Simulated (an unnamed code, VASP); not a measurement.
# HgTe in VASP and in the unnamed code

```
CELL_PARAMETERS angstrom
0.00000 3.18000 3.18000
3.18000 0.00000 3.18000
3.18000 3.18000 0.00000
ATOMIC_POSITIONS crystal
Hg 0.00000 0.00000 0.00000
Te 0.50000 0.50000 0.50000
```

Alike in both runs: task relaxation of cell and atoms; functional PBEsol; dispersion D3(BJ); k mesh 7 × 7 × 7; occupations fermi-dirac, width 0.05 eV; no spin polarisation.

|  | VASP | unnamed code |
| --- | --- | --- |
| version | VASP 6.6.1 | unnamed code |
| potentials or method | VASP PAW PBE potentials, release 64 (Hg, Te) | unnamed-code PAW |
| plane-wave cutoff (eV) | 600 | 420 |
| valence electrons in the cell | 18 | 36 |

```tsv
	VASP	unnamed code	unnamed code less VASP
gap on the k mesh at the Fermi level, each at its own relaxed structure (eV)	none	none	-
relaxed volume (Å³/atom)	25.98	25.88	-0.102
relaxed cell length with the largest relative difference (Å)	4.189	4.183	-0.0055
```

VASP's potentials were made for PBE, not for PBEsol. A gap of «none» marks a metal or a gap that the smearing closes. VASP's potentials hold 18 valence electrons a cell and the unnamed code's 36, so a difference there can come from the potentials and not from the codes.

Spin-orbit coupling is off throughout. Noted on VASP's run: the volume moved by over 15 %. Noted on the unnamed code's run: the volume moved by over 15 %; the plane-wave basis is chosen anew once the cell has moved, so the energies of steps on either side of that aren't comparable.

How long it took:

- unnamed code: 5.6 s of wall time on 2 threads of an Arm Neoverse V2, started by `dft run input.yaml --threads 2 --pin off --max-ram 5632MiB --backend cpu --events-out ev --progress --plain --runs-dir out`.

Each time is that of a single run on a host shared with other jobs, which can slow it. The unnamed code's time covers its whole relaxation, of 6 steps. The unnamed code was a development build. These times show the scale of the cost.
